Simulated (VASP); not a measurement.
Crystal: PtSe2.

```
Pt Se
1.0
     3.72400    0.00000    0.00000
    -1.86200    3.22508    0.00000
     0.00000    0.00000    5.06200
Pt Se
1 2
Direct
  0.00000 0.00000 0.00000
  0.33333 0.66667 0.25000
  0.66667 0.33333 0.75000
```

* Program: VASP 6.6.1
* Task: relaxation of cell and atoms
* Functional: PBE
* Dispersion: D3(BJ)
* Potentials or basis: VASP PAW PBE potentials, release 64 (Pt, Se)
* Cutoff: 600 eV
* k mesh: 12 × 12 × 4
* Occupations: fermi-dirac, width 0.02 eV
* Spin: no spin polarisation

At the start: pressure 3.5 GPa; volume 20.27 Å³/atom.

**Question.** Where does the relaxation end?

**Answer.** Over 22 steps the energy falls by 16.1 meV/atom and the volume is 19.81 Å³/atom (-2.3 %); space group P-3m1 (No. 164, to 0.1 Å) before and after.

The path:
| step | energy change (eV) | largest force (eV/Å) | pressure (GPa) | volume (Å³) |
| --- | --- | --- | --- | --- |
| 1 | 0.0000 | 0.5806 | 3.49 | 60.80 |
| 2 | 0.0319 | 0.3957 | -5.78 | 64.76 |
| 3 | -0.0231 | 0.1645 | -0.52 | 62.30 |
| 4 | -0.0231 | 0.1722 | -0.44 | 62.27 |
| 5 | -0.0275 | 0.1536 | -0.39 | 61.94 |
| 6 | -0.0383 | 0.0854 | -0.17 | 60.93 |
| 7 | -0.0441 | 0.0949 | 0.64 | 58.94 |
| 8 | -0.0451 | 0.0266 | 0.34 | 59.59 |
| 9 | -0.0456 | 0.1479 | -1.22 | 59.83 |
| 10 | -0.0469 | 0.0927 | -0.52 | 59.72 |
| 11 | -0.0480 | 0.0161 | 0.21 | 59.17 |
| 12 | -0.0482 | 0.0163 | -0.01 | 59.34 |
| 13 | -0.0482 | 0.0177 | -0.02 | 59.34 |
| 14 | -0.0482 | 0.0078 | 0.05 | 59.35 |
| 15 | -0.0482 | 0.0067 | 0.06 | 59.35 |
| 16 | -0.0482 | 0.0057 | 0.01 | 59.40 |
| 17 | -0.0482 | 0.0054 | -0.02 | 59.42 |
| 18 | -0.0482 | 0.0056 | -0.02 | 59.42 |
| 19 | -0.0482 | 0.0057 | -0.01 | 59.41 |
| 20 | -0.0482 | 0.0055 | -0.01 | 59.42 |
| 21 | -0.0482 | 0.0055 | -0.01 | 59.42 |
| 22 | -0.0482 | 0.0009 | 0.01 | 59.42 |

Final structure:
```
CELL_PARAMETERS angstrom
3.77132 0.00000 0.00000
-1.88566 3.26606 0.00000
0.00000 0.00000 4.82368
ATOMIC_POSITIONS crystal
Pt 0.00000 0.00000 0.00000
Se 0.33333 0.66667 0.26536
Se 0.66667 0.33333 0.73464
```

Timing: the PBE+D3(BJ) cell relaxation behind this (3 atoms in its input) took 7.1 min (wall time) on one MPI rank of AMD EPYC 9R45 (Zen 5). Launch command: `mpirun -np 1 vasp_std > vasp.out`. The host was shared, so the time is rough.
